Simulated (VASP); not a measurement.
# Rb in VASP: single point with PBE

Aim: the single point of Rb with PBE.

All numbers are computed with VASP 6.6.1; they aren't measurements. Logs are shortened: lines on timing, memory, paths and dates and some standing lists are left out, and cuts for length are marked.

## (1) The cell of the first run

The cell holds a sublattice, 2 atoms: a = 6.294 Å, b = 6.294 Å, c = 6.294 Å, α = 60.00°, β = 60.00°, γ = 60.00°.

## (2) Single point, PBE

INCAR

```
SYSTEM = Rb
PREC = Accurate
ENCUT = 400
EDIFF = 1E-6
ISMEAR = 0
SIGMA = 0.1
LREAL = .False.
LASPH = .True.
NELM = 120
ALGO = Normal
ISIF = 2
LWAVE = .False.
LCHARG = .False.
GGA = PE
NBANDS = 16
GGA_COMPAT = .False.
```

KPOINTS

```
Automatic mesh
0
Gamma
  6 6 6
  0 0 0
```

POSCAR

```
Rb
1.0
    0.0000000000      4.4506520000      4.4506520000
    4.4506520000      0.0000000000      4.4506520000
    4.4506520000      4.4506520000      0.0000000000
Rb
2
Direct
    0.7500000000      0.7500000000      0.7500000000
    0.2500000000      0.2500000000      0.2500000000
```

Potentials or basis: VASP PAW PBE potentials, release 64 (Rb_sv).

Launch:

```bash
$ cat potpaw_PBE.64/Rb_sv/POTCAR > POTCAR
$ mpirun -np 1 vasp_std > vasp.out
```

OUTCAR:

```text
SYSTEM = Rb
   PREC = Accurate
   ENCUT = 400
   EDIFF = 1E-6
   ISMEAR = 0
   LREAL = .False.
   LASPH = .True.
   NELM = 120
   ISIF = 2
   GGA = PE

 ion  position               nearest neighbor table
   1  0.750  0.750  0.750-   2 4.45   2 4.45   2 4.45   2 4.45   2 4.45   2 4.45
   2  0.250  0.250  0.250-   1 4.45   1 4.45   1 4.45   1 4.45   1 4.45   1 4.45

  LATTYP: Found a face centered cubic cell.
 ALAT       =     8.9013040000

  Lattice vectors:

 A1 = (   0.0000000000,   4.4506520000,   4.4506520000)
 A2 = (   4.4506520000,   0.0000000000,   4.4506520000)
 A3 = (   4.4506520000,   4.4506520000,   0.0000000000)

Analysis of symmetry for initial positions (statically):
=====================================================================
 Subroutine PRICEL returns following result:

  LATTYP: Found a simple cubic cell.
 ALAT       =     4.4506520000

  Lattice vectors:

 A1 = (  -4.4506520000,   0.0000000000,   0.0000000000)
 A2 = (   0.0000000000,   0.0000000000,   4.4506520000)
 A3 = (   0.0000000000,   4.4506520000,   0.0000000000)

   2 primitive cells build up your supercell.

 Routine SETGRP: Setting up the symmetry group for a
 face centered cubic supercell.

 Subroutine GETGRP returns: Found 48 space group operations
 (whereof 48 operations were pure point group operations)
 out of a pool of 48 trial point group operations.

The static configuration has the point symmetry O_h .

Analysis of symmetry for dynamics (positions and initial velocities):
=====================================================================
 Subroutine PRICEL returns following result:

  LATTYP: Found a simple cubic cell.
 ALAT       =     4.4506520000

  Lattice vectors:

 A1 = (  -4.4506520000,   0.0000000000,   0.0000000000)
 A2 = (   0.0000000000,   0.0000000000,   4.4506520000)
 A3 = (   0.0000000000,   4.4506520000,   0.0000000000)

   2 primitive cells build up your supercell.

 Routine SETGRP: Setting up the symmetry group for a
 face centered cubic supercell.

 Subroutine GETGRP returns: Found 48 space group operations
 (whereof 48 operations were pure point group operations)
 out of a pool of 48 trial point group operations.

The dynamic configuration has the point symmetry O_h .

 Subroutine INISYM returns: Found 48 space group operations
 (whereof 48 operations are pure point group operations),
 and found     2 'primitive' translations

----------------------------------------------------------------------------------------

                                     Primitive cell

  volume of cell :      88.1599

  direct lattice vectors                    reciprocal lattice vectors
    -4.450652000  0.000000000  0.000000000    -0.224686181  0.000000000  0.000000000
     0.000000000  0.000000000  4.450652000     0.000000000  0.000000000  0.224686181
     0.000000000  4.450652000  0.000000000     0.000000000  0.224686181  0.000000000

  length of vectors
     4.450652000  4.450652000  4.450652000     0.224686181  0.224686181  0.224686181

  position of ions in fractional coordinates (direct lattice)
     0.500000000  0.500000000  0.500000000

  ion indices of the primitive-cell ions
   primitive index   ion index
                 1           1

----------------------------------------------------------------------------------------

 KPOINTS: Automatic mesh

Automatic generation of k-mesh.
 Grid dimensions read from file:
 generate k-points for:    6    6    6

 Generating k-lattice:

  Cartesian coordinates                     Fractional coordinates (reciprocal lattice)
    -0.018723848  0.018723848  0.018723848     0.166666667  0.000000000  0.000000000
     0.018723848 -0.018723848  0.018723848     0.000000000  0.166666667  0.000000000
     0.018723848  0.018723848 -0.018723848     0.000000000  0.000000000  0.166666667

  Length of vectors
     0.032430657  0.032430657  0.032430657

  Shift w.r.t. Gamma in fractional coordinates (k-lattice)
     0.000000000  0.000000000  0.000000000

 Subroutine IBZKPT returns following result:
 ===========================================

 Found     16 irreducible k-points:

 Following reciprocal coordinates:
            Coordinates               Weight
  0.000000  0.000000  0.000000      1.000000
  0.166667  0.000000  0.000000      8.000000
  0.333333  0.000000  0.000000      8.000000
  0.500000  0.000000  0.000000      4.000000
  0.166667  0.166667  0.000000      6.000000
  0.333333  0.166667  0.000000     24.000000
[... 8 lines left out ...]
 -0.333333  0.333333  0.166667     24.000000
 -0.333333  0.500000  0.166667     12.000000
   k-points           NKPTS =     16   k-points in BZ     NKDIM =     16   number of bands    NBANDS=     16
   number of dos      NEDOS =    301   number of ions     NIONS =      2
   total plane-waves  NPLWV =  74088
   dimension x,y,z NGX =    42 NGY =   42 NGZ =   42
   dimension x,y,z NGXF=    84 NGYF=   84 NGZF=   84
   ions per type =               2
   NGX,Y,Z   is equivalent  to a cutoff of  11.09, 11.09, 11.09 a.u.
   NGXF,Y,Z  is equivalent  to a cutoff of  22.19, 22.19, 22.19 a.u.
 SYSTEM =  Rb
   PREC   = accura    normal or accurate (medium, high low for compatibility)
   ISTART =      0    job   : 0-new  1-cont  2-samecut
   ICHARG =      2    charge: 1-file 2-atom 10-const
   ISPIN  =      1    spin polarized calculation?
   LNONCOLLINEAR =      F non collinear calculations
   LSORBIT =      F    spin-orbit coupling
   LASPH  =      T    aspherical Exc in radial PAW
   ENCUT  =  400.0 eV  29.40 Ry    5.42 a.u.  10.26 10.26 10.26*2*pi/ulx,y,z
   NELM   =    120;   NELMIN=  2; NELMDL= -5     # of ELM steps
   EDIFF  = 0.1E-05   stopping-criterion for ELM
   LREAL  =      F    real-space projection
   EDIFFG = 0.1E-04   stopping-criterion for IOM
   NSW    =      0    number of steps for IOM
   IBRION =     -1    ionic relax: 0-MD 1-quasi-New 2-CG
   NFREE  =      0    steps in history (QN), initial steepest desc. (CG)
   ISIF   =      2    stress and relaxation
   ISYM   =      2    0-nonsym 1-usesym 2-fastsym
   POTIM  = 0.5000    time-step for ionic-motion
   TEBEG  =    0.0;   TEEND  =   0.0 temperature during run
   PSTRESS=    0.0 pullay stress
   NELECT =      18.0000    total number of electrons
   NUPDOWN=      -1.0000    fix difference up-down
   EMIN   =  10.00;   EMAX   =-10.00  energy-range for DOS
   EFERMI =   0.00;   METHOD = LEGACY
   ISMEAR =     0;   SIGMA  =   0.10  broadening in eV -4-tet -1-fermi 0-gaus
   EFERMI_NEDOS =   21; number of points for ismear=-14 and -15
   IALGO  =     38    algorithm
   IMIX   =      4    mixing-type and parameters
     AMIX     =   0.40;   BMIX     =  1.00
     AMIX_MAG =   1.60;   BMIX_MAG =  1.00
  volume/ion in A,a.u.               =      88.16       594.93
  Fermi-wavevector in a.u.,A,eV,Ry     =   0.765124  1.445875  7.965059  0.585415
  Thomas-Fermi vector in A             =   1.865176
   LORBIT       =      0    0 simple, 1 ext, 2 COOP (PROOUT), +10 PAW based schemes
   GGA     = PE    functional components
   LHFCALC =     F    Hartree Fock is set to
   AEXX    =    0.0000 exact exchange contribution
   IVDW    =     0    specifies the selected vdW correction
   LEPSILON=     F    determine dielectric tensor
   LRPA    =     F    only Hartree local field effects (RPA)
 non-spin polarized calculation
 Gauss-broadening in eV      SIGMA  =   0.10
  energy-cutoff  :      400.00
  volume of cell :      176.32
 maximum number of plane-waves:      3250
 NGX is ok and might be reduce to    42
   NGX = 21   NGY = 21   NGZ = 21

 number of electron      18.0000000 magnetization

 Free energy of the ion-electron system (eV)
  ---------------------------------------------------
  ext. energy  EPLUGINS =         0.00000000
  ---------------------------------------------------
  free energy    TOTEN  =        -1.65261126 eV

  energy without entropy =       -1.63383562  energy(sigma->0) =       -1.64322344

 E-fermi :   0.1427     XC(G=0):  -5.5334

 val. band max:        0.1390630935   @ k =  -0.3333   0.3333   0.1667
 cond. band min:       0.1848248236   @ k =   0.5000   0.1667   0.0000
 fundamental gap:      0.0457617301
 Fermi energy:         0.1426905251

 k-point     1 :       0.0000    0.0000    0.0000
  band No.  band energies     occupation
      1     -28.9474      2.00000
      2     -28.9263      2.00000
      3     -13.0874      2.00000
      4     -13.0874      2.00000
      5     -13.0874      2.00000
      6     -12.9622      2.00000
[... 8 lines left out ...]
     15       3.8459      0.00000
     16       4.6335      0.00000

 k-point     2 :       0.1667    0.0000    0.0000
  band No.  band energies     occupation
      1     -28.9460      2.00000
      2     -28.9277      2.00000
      3     -13.0811      2.00000
      4     -13.0795      2.00000
      5     -13.0795      2.00000
      6     -12.9731      2.00000
[... 8 lines left out ...]
     15       3.9306      0.00000
     16       4.4502      0.00000

 k-point     3 :       0.3333    0.0000    0.0000
  band No.  band energies     occupation
      1     -28.9421      2.00000
      2     -28.9315      2.00000
      3     -13.0627      2.00000
      4     -13.0577      2.00000
      5     -13.0577      2.00000
      6     -13.0007      2.00000
[... 8 lines left out ...]
     15       3.2564      0.00000
     16       3.8733      0.00000

 k-point     4 :       0.5000    0.0000    0.0000
  band No.  band energies     occupation
      1     -28.9368      2.00000
      2     -28.9368      2.00000
      3     -13.0340      2.00000
      4     -13.0340      2.00000
      5     -13.0270      2.00000
      6     -13.0270      2.00000
[... 8 lines left out ...]
     15       3.2554      0.00000
     16       3.2554      0.00000

 k-point     5 :       0.1667    0.1667    0.0000
  band No.  band energies     occupation
      1     -28.9457      2.00000
      2     -28.9281      2.00000
      3     -13.0926      2.00000
      4     -13.0926      2.00000
      5     -13.0497      2.00000
      6     -13.0054      2.00000
[... 8 lines left out ...]
     15       3.5407      0.00000
     16       4.6334      0.00000

 k-point     6 :       0.3333    0.1667    0.0000
  band No.  band energies     occupation
      1     -28.9429      2.00000
      2     -28.9307      2.00000
      3     -13.0896      2.00000
      4     -13.0884      2.00000
      5     -13.0454      2.00000
      6     -13.0138      2.00000
[... 8 lines left out ...]
     15       3.1879      0.00000
     16       4.3203      0.00000
[... 115 lines left out ...]
 k-point    13 :       0.5000    0.5000    0.0000
  band No.  band energies     occupation
      1     -28.9403      2.00000
      2     -28.9332      2.00000
      3     -13.1309      2.00000
      4     -13.1082      2.00000
      5     -13.1082      2.00000
      6     -12.9475      2.00000
[... 8 lines left out ...]
     15       3.0493      0.00000
     16       4.3191      0.00000

 k-point    14 :       0.5000    0.3333    0.1667
  band No.  band energies     occupation
      1     -28.9403      2.00000
      2     -28.9333      2.00000
      3     -13.1086      2.00000
      4     -13.0845      2.00000
      5     -13.0641      2.00000
      6     -12.9927      2.00000
[... 8 lines left out ...]
     15       3.2180      0.00000
     16       3.9182      0.00000

 k-point    15 :      -0.3333    0.3333    0.1667
  band No.  band energies     occupation
      1     -28.9368      2.00000
      2     -28.9368      2.00000
      3     -13.1074      2.00000
      4     -13.1074      2.00000
      5     -13.0290      2.00000
      6     -13.0290      2.00000
[... 8 lines left out ...]
     15       3.4774      0.00000
     16       3.4774      0.00000

 k-point    16 :      -0.3333    0.5000    0.1667
  band No.  band energies     occupation
      1     -28.9385      2.00000
      2     -28.9350      2.00000
      3     -13.1252      2.00000
      4     -13.1139      2.00000
      5     -13.0688      2.00000
      6     -12.9885      2.00000
[... 8 lines left out ...]
     15       3.1482      0.00000
     16       3.6551      0.00000

------------------------ aborting loop because EDIFF is reached ----------------------------------------

  FORCE on cell =-STRESS in cart. coord.  units (eV):
  Direction    XX          YY          ZZ          XY          YZ          ZX
  --------------------------------------------------------------------------------------
  -------------------------------------------------------------------------------------
  Total        0.3290549      0.3290549      0.3290549      0.0000000      0.0000000      0.0000000
  in kB        2.9900468      2.9900468      2.9900468      0.0000000      0.0000000      0.0000000
  external PRESSURE =       2.9900468 kB  Pullay stress =       0.0000000 kB

 VOLUME and BASIS-vectors are now :
 -----------------------------------------------------------------------------
  energy-cutoff  :      400.00
  volume of cell :      176.32
      direct lattice vectors                 reciprocal lattice vectors
     0.000000000  4.450652000  4.450652000    -0.112343090  0.112343090  0.112343090
     4.450652000  0.000000000  4.450652000     0.112343090 -0.112343090  0.112343090
     4.450652000  4.450652000  0.000000000     0.112343090  0.112343090 -0.112343090

 POSITION                                       TOTAL-FORCE (eV/Angst)
 -----------------------------------------------------------------------------------
      6.67598      6.67598      6.67598        -0.000000      0.000000     -0.000000
      2.22533      2.22533      2.22533         0.000000     -0.000000      0.000000
 -----------------------------------------------------------------------------------
    total drift:                               -0.000000     -0.000000     -0.000000

  FREE ENERGIE OF THE ION-ELECTRON SYSTEM (eV)
  ---------------------------------------------------
  free  energy   TOTEN  =        -1.6526112560 eV

  energy  without entropy=       -1.6338356230  energy(sigma->0) =       -1.64322344
```

It took 14 s on 1 thread of Intel Xeon 6975P-C (Granite Rapids), shared host; peak memory 0.24 GiB.

Results:

| Property | Result |
| --- | --- |
| Free energy | -1.6526 eV |
| Pressure | 0.3 GPa |
| Band gap on the k mesh | zero (bands 9 and 10 overlap by 0.52 eV) |
